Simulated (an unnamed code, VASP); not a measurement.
In3GaAs4: VASP beside the unnamed code

INCAR

```
PREC     = Accurate       # precision mode
ENCUT    = 520            # plane-wave cutoff, eV
EDIFF    = 1E-7           # SCF threshold, eV
ISMEAR   = 0              # smearing method
SIGMA    = 0.1            # smearing width, eV
LREAL    = F              # projectors in reciprocal space
LASPH    = T              # aspherical terms in the spheres
NELM     = 60             # most SCF steps
ALGO     = Normal         # electronic algorithm
ISIF     = 2              # what is computed and relaxed
LWAVE    = F              # write WAVECAR
LCHARG   = T              # write CHGCAR
GGA      = PE             # functional
LELF     = T              # ELF
LVHAR    = T            
NBANDS   = 46             # bands
```

Contents of KPOINTS:

```
regular mesh
0
Gamma
  6 6 2
```

The input POSCAR:

```
In3GaAs4
1.0
    4.0556765900      0.0000000000      0.0000000000
   -2.0278383000      3.5123189600      0.0000000000
    0.0000000000      0.0000000000     13.3769998500
In Ga As
3 1 4
Direct
    0.3333333300      0.6666666700      0.9999920400
    0.6666666700      0.3333333300      0.2499920400
    0.6666666700      0.3333333300      0.7499920400
    0.3333333300      0.6666666700      0.4999920400
    0.3333333300      0.6666666700      0.1870079500
    0.3333333300      0.6666666700      0.6870079500
    0.6666666700      0.3333333300      0.4370079500
    0.6666666700      0.3333333300      0.9370079500
```

Input for the unnamed code:

```yaml
crystal:
  lattice:
    - [4.05567659, 0.0, 0.0]
    - [-2.0278383, 3.51231896, 0.0]
    - [0.0, 0.0, 13.37699985]
  atoms:
    - { symbol: In, position: [0.33333333, 0.66666667, 0.99999204] }
    - { symbol: In, position: [0.66666667, 0.33333333, 0.24999204] }
    - { symbol: In, position: [0.66666667, 0.33333333, 0.74999204] }
    - { symbol: Ga, position: [0.33333333, 0.66666667, 0.49999204] }
    - { symbol: As, position: [0.33333333, 0.66666667, 0.18700795] }
    - { symbol: As, position: [0.33333333, 0.66666667, 0.68700795] }
    - { symbol: As, position: [0.66666667, 0.33333333, 0.43700795] }
    - { symbol: As, position: [0.66666667, 0.33333333, 0.93700795] }
basis:
  ecutwfc: 420
kpoints:
  mp_grid: { grid: [6, 6, 2] }
hamiltonian:
  xc: pbe
scf:
  occupations: { method: gaussian, width: 0.1 }
  lower_state_search: "off"
output:
  forces: true
  stress: true
  eigenvalues: true
```

Alike in both runs: task single point; functional PBE; k mesh 6 × 6 × 2; occupations gaussian, width 0.1 eV; no spin polarisation.

|  | VASP | unnamed code |
| --- | --- | --- |
| version | VASP 6.6.1 | unnamed code |
| potentials or method | VASP PAW PBE potentials, release 64 (In_d, Ga_d, As) | scalar-relativistic, plane waves, PAW |
| plane-wave cutoff (eV) | 520 | 420 |
| valence electrons in the cell | 72 | 112 |

```csv
,VASP,unnamed code,unnamed code less VASP
gap on the k mesh at the Fermi level (eV),0.33,0.33,-0.002
least direct gap on the mesh (eV),0.33,0.33,-0.002
pressure (GPa),13.2,13.0,-0.15
"traceless stress, the component that is largest in VASP (GPa)",-0.39,-0.39,+0.002
rms of the force components (eV/Å),0.419,0.419,+0.0007
```

Atom by atom the forces differ by 0.001 eV/Å (rms over components). VASP's potentials hold 72 valence electrons a cell and the unnamed code's 112, so a difference there can come from the potentials and not from the codes.

Time and hardware:

- unnamed code: 13 s of wall time on 1 thread of an Intel Xeon Platinum 8375C (Ice Lake), started by `dft run input.yaml --threads 1 --pin off --max-ram 2560MiB --backend cpu --events-out ev --progress --plain --runs-dir out`.

Each run was timed once on a shared host, so it is rough. A time includes anything else that the run computed. The unnamed code was a development build.
